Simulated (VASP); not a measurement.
Wanted: the native input for a VASP 6.6.1 run.

```yaml
Task: single point
Functional: PBE
Potentials_or_basis: VASP PAW PBE potentials, release 64 (B, N, Nb_sv)
Cutoff: 520 eV
k_mesh: 1 × 1 × 1
Occupations: fermi-dirac, width 0.01 eV
Spin: no spin polarisation
Dipole_correction: no
Further_INCAR_settings: LREAL = Auto; ALGO = Normal; EDIFF = 1e-06; NBANDS = 101
```

The structure of NbB17N18 (a cell with a defect) lies in POSCAR:

```
NbB17N18
1.0
    7.4650312844      0.0000000000      0.0000000000
   -3.7325156422      6.4649067324      0.0000000000
    0.0000000000      0.0000000000      6.4954828762
B N Nb
17 18 1
Direct
    0.1204474394      0.2316601063      0.2561989700
    0.2138516261      0.0985247788      0.7479526035
    0.1213594191      0.5667335022      0.2457902342
    0.2070528050      0.4315717347      0.7248854097
    0.1219900238      0.9008089121      0.2435855699
    0.2119812719      0.7661344550      0.7168267505
    0.4550217474      0.2344904192      0.2404696048
    0.5443366165      0.0974993926      0.7415127901
    0.4540857426      0.5689917846      0.2836282317
    0.4551975214      0.9010257117      0.2450708881
    0.5433799281      0.7686730680      0.7183459595
    0.7877290556      0.2321978381      0.2514539687
    0.8788305441      0.0983951913      0.7367174098
    0.7902543298      0.5684947229      0.2624747279
    0.8815427761      0.4312598278      0.7303352331
    0.7894407343      0.9015508796      0.2567181140
    0.8816833896      0.7670844782      0.7309718532
    0.1010198947      0.2093755998      0.7432136564
    0.2301898757      0.1213832119      0.2497191805
    0.1007154438      0.5435586794      0.7119741698
    0.2328376521      0.4555865863      0.2581736483
    0.1024846283      0.8774863500      0.7277386969
    0.2317636204      0.7882410850      0.2364352840
    0.4306096867      0.1967200755      0.7809628995
    0.5663256684      0.1209961908      0.2450832955
    0.4248261167      0.5496980250      0.7321735048
    0.5662916855      0.4562678777      0.2883432051
    0.4342860652      0.8786835622      0.7092361746
    0.5660456200      0.7892293927      0.2572040028
    0.7685429686      0.2094442924      0.7378157977
    0.8989377550      0.1229075015      0.2536714177
    0.7811542855      0.5474838878      0.7462643654
    0.8987939547      0.4548513008      0.2488127702
    0.7670524403      0.8755513780      0.7334977854
    0.8992649059      0.7905774107      0.2522913280
    0.5524067197      0.4611845772      0.9378049985
```

The input as run:

INCAR

```
ALGO = Normal
EDIFF = 1E-6
ENCUT = 520
GGA = PE
GGA_COMPAT = False
ISIF = 2
ISMEAR = -1
LASPH = True
LCHARG = False
LREAL = Auto
LWAVE = False
NBANDS = 101
NELM = 120
PREC = Accurate
SIGMA = 0.01
```

KPOINTS

```
k-points
0
Gamma
  1 1 1
```

Potentials or basis: VASP PAW PBE potentials, release 64 (B, N, Nb_sv).

The run is started by

```console
$ cat potpaw_PBE.64/B/POTCAR potpaw_PBE.64/N/POTCAR potpaw_PBE.64/Nb_sv/POTCAR > POTCAR
$ mpirun -np 1 vasp_gam > vasp.out
```

Results of the run:

```json
{"Pressure": "14.2 GPa", "Largest force": "1.188 eV/Å"}
```

Caveat: the k points lie up to 0.97 Å⁻¹ apart, too coarse for converged energies, forces and pressures.

Run time: 60 s on 1 thread of Intel Xeon 8481C, on a shared host, peak memory 0.36 GiB.
